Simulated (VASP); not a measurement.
A run of VASP 6.6.1 is set up as follows.

The input INCAR:

```
  PREC = Accurate
  ENCUT = 520
  EDIFF = 1E-6
  ISMEAR = 0
  SIGMA = 0.15
  LREAL = False
  LASPH = True
  NELM = 150
  ALGO = Normal
  ISIF = 2
  LWAVE = False
  LCHARG = False
  ISPIN = 2
  MAGMOM = 0 1 1 1 0 0 0 0
  LORBIT = 11
  LMAXMIX = 4
  GGA = PE
  NBANDS = 52
```

File KPOINTS:

```
Automatic mesh
0
Gamma
  3 3 3
```

Contents of POSCAR:

```
TaRh3N4
1.0
    4.3560953909      0.0000000000      0.0000000000
    0.0000000000      4.3560953909      0.0000000000
    0.0000000000      0.0000000000      4.3560953909
Ta Rh N
1 3 4
Direct
    0.0000000000      0.0000000000      0.0000000000
    0.5000000000      0.0000000000      0.5000000000
    0.5000000000      0.5000000000      0.0000000000
    0.0000000000      0.5000000000      0.5000000000
    0.5000000000      0.0000000000      0.0000000000
    0.5000000000      0.5000000000      0.5000000000
    0.0000000000      0.5000000000      0.0000000000
    0.0000000000      0.0000000000      0.5000000000
```

Potentials or basis: VASP PAW PBE potentials, release 64 (Ta_pv, Rh_pv, N).

Command:

```bash
$ cat potpaw_PBE.64/Ta_pv/POTCAR potpaw_PBE.64/Rh_pv/POTCAR potpaw_PBE.64/N/POTCAR > POTCAR
$ mpirun -np 1 vasp_std > vasp.out
```

Q: Predict the band gap on the k mesh.

A: Zero (filled and empty bands overlap).

Q: Estimate the net moment.

A: 0.00 μB per cell.

Caveat: spin-orbit coupling is left out, which moves the levels of the heavy elements.

The PBE single point behind this (8 atoms in its input) took 60 s of wall time on one MPI rank of Intel Xeon 8259CL. The host was shared with other jobs.
